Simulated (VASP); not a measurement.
## Pb: single point with r2SCAN

Crystal: Pb.

```
CELL_PARAMETERS angstrom
5.64156 0.00000 0.00000
-2.82078 4.88573 0.00000
0.00000 0.00000 3.39325
ATOMIC_POSITIONS crystal
Pb 0.00000 0.00000 0.00000
Pb 0.33333 0.66667 0.50000
Pb 0.66667 0.33333 0.50000
```

This isn't the form of Pb at room conditions, which is fcc.

| Quantity | Value |
| --- | --- |
| Program | VASP 6.6.1 |
| Task | single point |
| Functional | r2SCAN |
| Potentials or basis | VASP PAW PBE potentials, release 64 (Pb_d) |
| Cutoff | 520 eV |
| k mesh | 9 × 9 × 14 |
| Occupations | gaussian, width 0.1 eV |
| Spin | no spin polarisation |

```json
{
  "Pressure": "0.0 GPa",
  "Band gap on the k mesh": "zero (bands 21 and 22 overlap by 3.90 eV)"
}
```

Levels at points of the mesh, in eV from the Fermi level:
| k point | band 18 | band 19 | band 20 | band 21 | band 22 | band 23 | band 24 | band 25 |
| --- | --- | --- | --- | --- | --- | --- | --- | --- |
| (0.00, 0.00, 0.00) | -7.40 | -2.19 | -2.19 | -2.05 | -2.05 | 3.17 | 7.43 | 7.66 |
| (0.00, 0.00, 0.50) | -5.39 | -2.24 | -1.41 | -0.39 | -0.39 | -0.38 | 1.01 | 1.01 |

Wall time 16 min on 1 thread of Intel(R) Xeon(R) Platinum 8259CL CPU @ 2.50GHz (Skylake/Cascade Lake) (shared host), peak memory 0.35 GiB.

Caveat: the PAW data sets were made with another functional, which shifts forces and pressure a little; spin-orbit coupling is left out, which moves the levels of the heavy elements.
